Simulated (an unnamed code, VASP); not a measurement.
One calculation of SnGeTe2, two programs

```
Sn Ge Te
1.0
     4.54277    0.00000   -0.01125
     0.00000    4.37365    0.00000
    -0.23945    0.00000    6.31345
Sn Ge Te
1 1 2
Direct
  0.50775 0.00000 0.49471
  0.04850 0.50000 0.97398
  0.98194 0.50000 0.52382
  0.46181 0.00000 0.00750
```

Change from the starting cell: the structure that the rattled cell fell into.

Alike in both runs: functional PBE; k mesh 8 × 8 × 6; occupations gaussian, width 0.01 eV; no spin polarisation.

The unnamed code relaxed the structure, and its values are those at the end. VASP's run is a single point on that final structure, the one shown.

|  | VASP | unnamed code |
| --- | --- | --- |
| version | VASP 6.6.1 | unnamed code |
| potentials or method | VASP PAW PBE potentials, release 64 (Sn_d, Ge_d, Te), cutoff 520 eV | scalar-relativistic, plane waves, PAW |
| valence electrons in the cell | 40 | 60 |

```csv
,VASP,unnamed code,unnamed code less VASP
gap on the k mesh at the Fermi level (eV),0.16,0.16,-0.003
least direct gap on the mesh (eV),0.16,0.16,-0.003
pressure (GPa),0.0,0.0,+0.01
rms of the force components (eV/Å),0.003,0.003,+0.0003
```

VASP's potentials hold 40 valence electrons a cell and the unnamed code's 60, so a difference there can come from the potentials and not from the codes.

Neither program's run includes spin-orbit coupling.

Run times:

- unnamed code: 185 s of wall time on 1 thread of an Arm Neoverse V2, started by `dft run input.yaml --threads 1 --pin off --max-ram 3072MiB --backend cpu --events-out ev --progress --plain --runs-dir out`.

Each time is that of a single run on a host shared with other jobs, which can slow it. The unnamed code's time covers its whole relaxation, of 4 steps. The unnamed code was a development build. These times show the scale of the cost.
